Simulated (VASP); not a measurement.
# CrO2 (P4_2/mnm) in VASP: single point with PBE+U

Aim: the single point of CrO2 with PBE+U.

All numbers are computed with VASP 6.6.1; they aren't measurements. Logs are shortened: lines on timing, memory, paths and dates and some standing lists are left out, and cuts for length are marked.

### Step 1. The cell of the first run

It takes space group P4_2/mnm (No. 136, tetragonal). The conventional cell has a = 4.410 Å, b = 4.410 Å, c = 2.910 Å, α = 90.00°, β = 90.00°, γ = 90.00°. Within 2.5 Å of Cr (site symmetry mmm) lie 6 O at 1.87 to 1.92 Å. Within 2.5 Å of O (site symmetry m2m) lie 3 Cr at 1.87 to 1.92 Å and 1 O at 2.49 Å.

### Step 2. Single point, PBE+U, collinear spin, antiferromagnetic start

File INCAR:

```
  ALGO = Normal
  EDIFF = 1E-6
  ENCUT = 700
  GGA = PE
  GGA_COMPAT = False
  ISIF = 2
  ISMEAR = -1
  ISPIN = 2
  LASPH = True
  LCHARG = True
  LDAU = True
  LDAUJ = 0 0
  LDAUL = 2 -1
  LDAUPRINT = 1
  LDAUTYPE = 2
  LDAUU = 3.7 0
  LELF = True
  LMAXMIX = 4
  LORBIT = 11
  LREAL = False
  LVHAR = True
  LWAVE = False
  MAGMOM = 3 -3 0 0 0 0
  NBANDS = 39
  NELM = 200
  PREC = Accurate
  SIGMA = 0.05
```

File KPOINTS:

```
k-points
0
Gamma
  4 4 6
```

File POSCAR:

```
CrO2
1.0
    4.4100000000      0.0000000000      0.0000000000
    0.0000000000      4.4100000000      0.0000000000
    0.0000000000      0.0000000000      2.9100000000
Cr O
2 4
Direct
    0.0000000000      0.0000000000      0.0000000000
    0.5000000000      0.5000000000      0.5000000000
    0.3000000000      0.3000000000      0.0000000000
    0.2000000000      0.8000000000      0.5000000000
    0.7000000000      0.7000000000      0.0000000000
    0.8000000000      0.2000000000      0.5000000000
```

Potentials or basis: VASP PAW PBE potentials, release 64 (Cr_sv, O).

On the command line:

```bash
$ cat potpaw_PBE.64/Cr_sv/POTCAR potpaw_PBE.64/O/POTCAR > POTCAR
$ mpirun -np 1 vasp_std > vasp.out
```

OUTCAR:

```text
EDIFF = 1E-6
   ENCUT = 700
   GGA = PE
   ISIF = 2
   ISMEAR = -1
   ISPIN = 2
   LASPH = True
   LORBIT = 11
   LREAL = False
   NELM = 200
   PREC = Accurate

 ion  position               nearest neighbor table
   1  0.000  0.000  0.000-   3 1.87   5 1.87   4 1.92   6 1.92   4 1.92   6 1.92
   2  0.500  0.500  0.500-   4 1.87   6 1.87   5 1.92   3 1.92   3 1.92   5 1.92
   3  0.300  0.300  0.000-   1 1.87   2 1.92   2 1.92
   4  0.200  0.800  0.500-   2 1.87   1 1.92   1 1.92
   5  0.700  0.700  0.000-   1 1.87   2 1.92   2 1.92
   6  0.800  0.200  0.500-   2 1.87   1 1.92   1 1.92

  LATTYP: Found a simple tetragonal cell.
 ALAT       =     4.4100000000
 C/A-ratio  =     0.6598639456

  Lattice vectors:

 A1 = (   4.4100000000,   0.0000000000,   0.0000000000)
 A2 = (   0.0000000000,   4.4100000000,   0.0000000000)
 A3 = (   0.0000000000,   0.0000000000,   2.9100000000)

Analysis of symmetry for initial positions (statically):
=====================================================================
 Subroutine PRICEL returns:
 Original cell was already a primitive cell.

 Routine SETGRP: Setting up the symmetry group for a
 simple tetragonal supercell.

 Subroutine GETGRP returns: Found 16 space group operations
 (whereof  8 operations were pure point group operations)
 out of a pool of 16 trial point group operations.

The static configuration has the point symmetry D_2h.
 The point group associated with its full space group is D_4h.

Analysis of symmetry for dynamics (positions and initial velocities):
=====================================================================
 Subroutine PRICEL returns:
 Original cell was already a primitive cell.

 Routine SETGRP: Setting up the symmetry group for a
 simple tetragonal supercell.

 Subroutine GETGRP returns: Found 16 space group operations
 (whereof  8 operations were pure point group operations)
 out of a pool of 16 trial point group operations.

The dynamic configuration has the point symmetry D_2h.
 The point group associated with its full space group is D_4h.

Analysis of structural, dynamic, and magnetic symmetry:
=====================================================================
 Subroutine PRICEL returns:
 Original cell was already a primitive cell.

 Routine SETGRP: Setting up the symmetry group for a
 simple tetragonal supercell.

 Subroutine GETGRP returns: Found 16 space group operations
 (whereof  8 operations were pure point group operations)
 out of a pool of 16 trial point group operations.

The overall configuration has the point symmetry D_2h.
 The point group associated with its full space group is D_4h.

 Subroutine INISYM returns: Found 16 space group operations
 (whereof  8 operations are pure point group operations),
 and found     1 'primitive' translations

----------------------------------------------------------------------------------------

                                     Primitive cell

  volume of cell :      56.5940

  direct lattice vectors                    reciprocal lattice vectors
     4.410000000  0.000000000  0.000000000     0.226757370  0.000000000  0.000000000
     0.000000000  4.410000000  0.000000000     0.000000000  0.226757370  0.000000000
     0.000000000  0.000000000  2.910000000     0.000000000  0.000000000  0.343642612

[... 160 lines left out ...]
  o =  0.2326  v =  0.0000  0.0000 -0.0000 -0.0000  1.0000  0.0000  0.0000  0.0000  0.0000  0.0000      0.0000  0.0000  0.0000  0.0000  0.0000  0.0000  0.0000  0.0000  0.0000  0.0000
  o =  0.2395  v =  0.0000  0.0000  0.0000  0.0000  0.0000 -0.8620 -0.0000  0.5069  0.0000  0.0000      0.0000  0.0000  0.0000  0.0000  0.0000  0.0000  0.0000  0.0000  0.0000  0.0000
  o =  0.2740  v = -0.0000  0.7071  0.0000 -0.7071 -0.0000  0.0000  0.0000  0.0000  0.0000  0.0000      0.0000  0.0000  0.0000  0.0000  0.0000  0.0000  0.0000  0.0000  0.0000  0.0000
  o =  0.2955  v =  0.7953  0.0000 -0.6062 -0.0000 -0.0000  0.0000  0.0000  0.0000  0.0000  0.0000      0.0000  0.0000  0.0000  0.0000  0.0000  0.0000  0.0000  0.0000  0.0000  0.0000
  o =  0.8885  v =  0.0000  0.7071  0.0000  0.7071 -0.0000  0.0000  0.0000  0.0000  0.0000  0.0000      0.0000  0.0000  0.0000  0.0000  0.0000  0.0000  0.0000  0.0000  0.0000  0.0000
  o =  0.8983  v = -0.6062  0.0000 -0.7953  0.0000 -0.0000  0.0000  0.0000  0.0000  0.0000  0.0000      0.0000  0.0000  0.0000  0.0000  0.0000  0.0000  0.0000  0.0000  0.0000  0.0000

atom =   2  type =  1  l = 2

 onsite density matrix

spin component  1

  0.1901  0.0000  0.0841  0.0000  0.0000
  0.0000  0.1481  0.0000  0.0793  0.0000
  0.0841  0.0000  0.0965  0.0000 -0.0000
  0.0000  0.0793  0.0000  0.1481  0.0000
  0.0000  0.0000 -0.0000  0.0000  0.1373

spin component  2

  0.5170  0.0000 -0.2906  0.0000 -0.0000
  0.0000  0.5813  0.0000 -0.3073  0.0000
 -0.2906  0.0000  0.6768  0.0000 -0.0000
  0.0000 -0.3073  0.0000  0.5813  0.0000
 -0.0000  0.0000 -0.0000  0.0000  0.2326

 occupancies and eigenvectors

  o =  0.0471  v = -0.5069 -0.0000  0.8620  0.0000  0.0000  0.0000  0.0000  0.0000  0.0000  0.0000      0.0000  0.0000  0.0000  0.0000  0.0000  0.0000  0.0000  0.0000  0.0000  0.0000
  o =  0.0688  v =  0.0000 -0.7071  0.0000  0.7071 -0.0000  0.0000  0.0000  0.0000  0.0000  0.0000      0.0000  0.0000  0.0000  0.0000  0.0000  0.0000  0.0000  0.0000  0.0000  0.0000
  o =  0.1373  v = -0.0000  0.0000  0.0000  0.0000 -1.0000  0.0000  0.0000  0.0000  0.0000  0.0000      0.0000  0.0000  0.0000  0.0000  0.0000  0.0000  0.0000  0.0000  0.0000  0.0000
  o =  0.2274  v =  0.0000 -0.7071  0.0000 -0.7071 -0.0000  0.0000  0.0000  0.0000  0.0000  0.0000      0.0000  0.0000  0.0000  0.0000  0.0000  0.0000  0.0000  0.0000  0.0000  0.0000
  o =  0.2326  v =  0.0000  0.0000  0.0000  0.0000  0.0000 -0.0000  0.0000 -0.0000  0.0000 -1.0000      0.0000  0.0000  0.0000  0.0000  0.0000  0.0000  0.0000  0.0000  0.0000  0.0000
  o =  0.2395  v = -0.8620 -0.0000 -0.5069  0.0000  0.0000  0.0000  0.0000  0.0000  0.0000  0.0000      0.0000  0.0000  0.0000  0.0000  0.0000  0.0000  0.0000  0.0000  0.0000  0.0000
  o =  0.2740  v =  0.0000  0.0000  0.0000  0.0000  0.0000 -0.0000  0.7071 -0.0000  0.7071  0.0000      0.0000  0.0000  0.0000  0.0000  0.0000  0.0000  0.0000  0.0000  0.0000  0.0000
  o =  0.2955  v =  0.0000  0.0000  0.0000  0.0000  0.0000 -0.7953 -0.0000 -0.6062 -0.0000  0.0000      0.0000  0.0000  0.0000  0.0000  0.0000  0.0000  0.0000  0.0000  0.0000  0.0000
  o =  0.8885  v =  0.0000  0.0000  0.0000  0.0000  0.0000  0.0000  0.7071 -0.0000 -0.7071  0.0000      0.0000  0.0000  0.0000  0.0000  0.0000  0.0000  0.0000  0.0000  0.0000  0.0000
  o =  0.8983  v =  0.0000  0.0000  0.0000  0.0000  0.0000 -0.6062  0.0000  0.7953 -0.0000 -0.0000      0.0000  0.0000  0.0000  0.0000  0.0000  0.0000  0.0000  0.0000  0.0000  0.0000

 number of electron      52.0000004 magnetization      -0.0000000

 Free energy of the ion-electron system (eV)
  ---------------------------------------------------
  ext. energy  EPLUGINS =         0.00000000
  ---------------------------------------------------
  free energy    TOTEN  =       -44.78377814 eV

  energy without entropy =      -44.78174019  energy(sigma->0) =      -44.78275916

 E-fermi :   6.8397     XC(G=0): -11.9823

 val. band max:        6.7963450221   @ k =   0.0000   0.0000   0.5000
 cond. band min:       6.9318062032   @ k =   0.5000   0.0000   0.5000
 fundamental gap:      0.1354611812
 Fermi energy:         6.8396665806

 spin component 1

 k-point     1 :       0.0000    0.0000    0.0000
  band No.  band energies     occupation
      1     -66.9495      1.00000
      2     -64.8143      1.00000
      3     -38.2930      1.00000
      4     -38.2863      1.00000
      5     -38.0228      1.00000
      6     -36.4811      1.00000
[... 973 lines left out ...]
     37      20.5624      0.00000
     38      20.5823      0.00000
 Fermi energy:         6.8396665806

 spin component 2

 k-point     1 :       0.0000    0.0000    0.0000
  band No.  band energies     occupation
      1     -66.9495      1.00000
      2     -64.8143      1.00000
      3     -38.2930      1.00000
      4     -38.2863      1.00000
      5     -38.0228      1.00000
      6     -36.4811      1.00000
[... 973 lines left out ...]
     37      20.5625      0.00000
     38      20.5818      0.00000
 [bands above 38 left out]

------------------------ aborting loop because EDIFF is reached ----------------------------------------

  FORCE on cell =-STRESS in cart. coord.  units (eV):
  Direction    XX          YY          ZZ          XY          YZ          ZX
  --------------------------------------------------------------------------------------
  -------------------------------------------------------------------------------------
  Total        2.5704243      2.5704243      4.1961779      0.0000000      0.0000000      0.0000000
  in kB       72.7688029     72.7688029    118.7939458      0.0000000      0.0000000      0.0000000
  external PRESSURE =      88.1105172 kB  Pullay stress =       0.0000000 kB

 VOLUME and BASIS-vectors are now :
 -----------------------------------------------------------------------------
  energy-cutoff  :      700.00
  volume of cell :       56.59
      direct lattice vectors                 reciprocal lattice vectors
     4.410000000  0.000000000  0.000000000     0.226757370  0.000000000  0.000000000
     0.000000000  4.410000000  0.000000000     0.000000000  0.226757370  0.000000000
     0.000000000  0.000000000  2.910000000     0.000000000  0.000000000  0.343642612

 POSITION                                       TOTAL-FORCE (eV/Angst)
 -----------------------------------------------------------------------------------
      0.00000      0.00000      0.00000        -0.000000      0.000000      0.000000
      2.20500      2.20500      1.45500        -0.000000      0.000000      0.000000
      1.32300      1.32300      0.00000        -0.135922     -0.135922     -0.000000
      0.88200      3.52800      1.45500         0.135922     -0.135922      0.000000
      3.08700      3.08700      0.00000         0.135922      0.135922      0.000000
      3.52800      0.88200      1.45500        -0.135922      0.135922     -0.000000
 -----------------------------------------------------------------------------------
    total drift:                               -0.000000      0.000000     -0.000000

  FREE ENERGIE OF THE ION-ELECTRON SYSTEM (eV)
  ---------------------------------------------------
  free  energy   TOTEN  =       -44.7837781352 eV

  energy  without entropy=      -44.7817401879  energy(sigma->0) =      -44.78275916

 total charge

# of ion       s       p       d       tot
------------------------------------------
    1        2.161   6.061   3.285  11.507
    2        2.161   6.061   3.285  11.507
    3        1.566   3.505   0.000   5.070
    4        1.566   3.505   0.000   5.070
    5        1.566   3.505   0.000   5.070
    6        1.566   3.505   0.000   5.070
--------------------------------------------------
tot         10.584  26.140   6.570  43.294

 magnetization (x)

# of ion       s       p       d       tot
------------------------------------------
    1        0.008   0.008   1.862   1.878
    2       -0.008  -0.008  -1.862  -1.878
    3       -0.000  -0.023   0.000  -0.023
    4        0.000   0.023   0.000   0.023
    5       -0.000  -0.023   0.000  -0.023
    6        0.000   0.023   0.000   0.023
--------------------------------------------------
tot          0.000   0.000   0.000   0.000
```

Wall time 4 min (1 thread of Intel Xeon Platinum 8375C at 2.90GHz (Ice Lake), shared host); peak memory 0.3 GiB.

Results:

```yaml
Free_energy: -44.7838 eV
Pressure: 8.8 GPa
Largest_force: 0.192 eV/Å
Band_gap_on_the_k_mesh: 0.14 eV (least direct gap 0.63 eV)
Net_moment: 0.00 μB per cell
Site_moments: Cr +1.88, -1.88; O -0.02, +0.02 (each value once) μB
Valence_electrons_inside_the_program's_atomic_spheres: Cr 11.51; O 5.07
```

Forces in eV/Å, atoms in the order of the input:
```
Cr   0.000  0.000  0.000
Cr   0.000  0.000  0.000
O   -0.136 -0.136  0.000
O    0.136 -0.136  0.000
O    0.136  0.136  0.000
O   -0.136  0.136  0.000
```

Eigenvalues of the final occupation matrices:
```tsv
site	spin	trace	eigenvalues
site 1 d	1	2.59	0.23 0.27 0.30 0.89 0.90
site 1 d	2	0.72	0.05 0.07 0.14 0.23 0.24
site 2 d	1	0.72	0.05 0.07 0.14 0.23 0.24
site 2 d	2	2.59	0.23 0.27 0.30 0.89 0.90
```

Caveat: the cell stands under pressure. A k mesh can miss the band edges.
